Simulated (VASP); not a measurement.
Input of a VASP 6.6.1 run:

File INCAR:

```
SYSTEM = Al
ALGO = Normal ; DIPOL = 0.5 0.5 0.688
EDIFF = 1E-6 ; ENCUT = 400
GGA = PS ; GGA_COMPAT = .False.
IDIPOL = 3 ; ISIF = 2
ISMEAR = 1 ; LASPH = .True.
LCHARG = .False. ; LDIPOL = .True.
LREAL = .False. ; LWAVE = .False.
NBANDS = 22 ; NELM = 120
NELMDL = -8 ; PREC = Accurate
SIGMA = 0.1
```

File KPOINTS:

```
k-points
0
Gamma
  8 8 1
  0 0 0
```

The input POSCAR:

```
Al
1.0
    4.1063486652      0.0000000000      0.0000000000
    0.0000000000      4.1063486652      0.0000000000
    0.0000000000      0.0000000000     28.1269461962
Al
8
Direct
    0.5000000000      0.0000000000      0.5781083935
    0.0000000000      0.5000000000      0.5781083935
    0.0000000000      1.0000000000      0.6515992890
    0.5000000000      0.5000000000      0.6535664553
    0.5000000000      1.0000000000      0.7245104751
    0.0000000000      0.5000000000      0.7245104751
    0.0000000000      1.0000000000      0.7971061741
    0.5000000000      0.5000000000      0.7970289333
```

Potentials or basis: VASP PAW PBE potentials, release 64 (Al).

Launch:

```console
$ cat potpaw_PBE.64/Al/POTCAR > POTCAR
$ mpirun -np 1 vasp_std > vasp.out
```

(1) Predict the band gap on the k mesh.

(2) Predict the largest force.

Answers

(1) zero (bands 12 and 13 overlap by 1.48 eV).

(2) 0.122 eV/Å.

Caveat: the PAW data sets were made with another functional, which shifts forces and pressure a little.

Time and hardware: the PBEsol single point behind this (8 atoms in its input) took 4.4 min of wall time on one MPI rank of Intel Xeon 8481C. The host was shared with other jobs, which can slow a run.
